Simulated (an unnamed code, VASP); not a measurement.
**Two plane-wave programs on Al2RhI4**

```
Al Rh I
1.0
     5.29944    0.00000    0.00000
    -2.64972    4.58945    0.00000
     0.00000    0.00000    9.08468
Al Rh I
2 1 4
Direct
  0.33333 0.66667 0.50000
  0.66667 0.33333 0.50000
  0.00000 0.00000 0.00000
  0.00000 0.00000 0.29600
  0.00000 0.00000 0.70400
  0.33333 0.66667 0.00000
  0.66667 0.33333 0.00000
```

Alike in both runs: functional PBE; k mesh 4 × 4 × 2; occupations gaussian, width 0.2 eV; collinear spin.

The unnamed code relaxed the structure, and its values are those at the end. VASP's run is a single point on that final structure, the one shown.

|  | VASP | unnamed code |
| --- | --- | --- |
| version | VASP 6.6.1 | unnamed code |
| potentials or method | VASP PAW PBE potentials, release 64 (Al, Rh_pv, I), cutoff 500 eV | scalar-relativistic, plane waves, PAW |
| valence electrons in the cell | 49 | 91 |

```csv
,VASP,unnamed code,unnamed code less VASP
gap on the k mesh at the Fermi level (eV),none,none,-
pressure (GPa),-0.4,-0.3,+0.04
rms of the force components (eV/Å),0.023,0.020,-0.0030
net moment per atom (μB),0.00,0.00,0.000
```

A gap of «none» marks a metal or a gap that the smearing closes. VASP's potentials hold 49 valence electrons a cell and the unnamed code's 91, so a difference there can come from the potentials and not from the codes. The unnamed code's warnings: seeded moment not kept.

Spin-orbit coupling is off throughout.

Run times:

- unnamed code: 143 s of wall time on 1 thread of an Arm Neoverse V1, started by `dft run input.yaml --threads 1 --pin off --max-ram 2560MiB --backend cpu --events-out ev --progress --plain --runs-dir out`.

Each time is that of a single run on a shared host, so it is rough. The unnamed code's time covers its whole relaxation, of 7 steps. The unnamed code was a development build. These times show the scale of the cost.
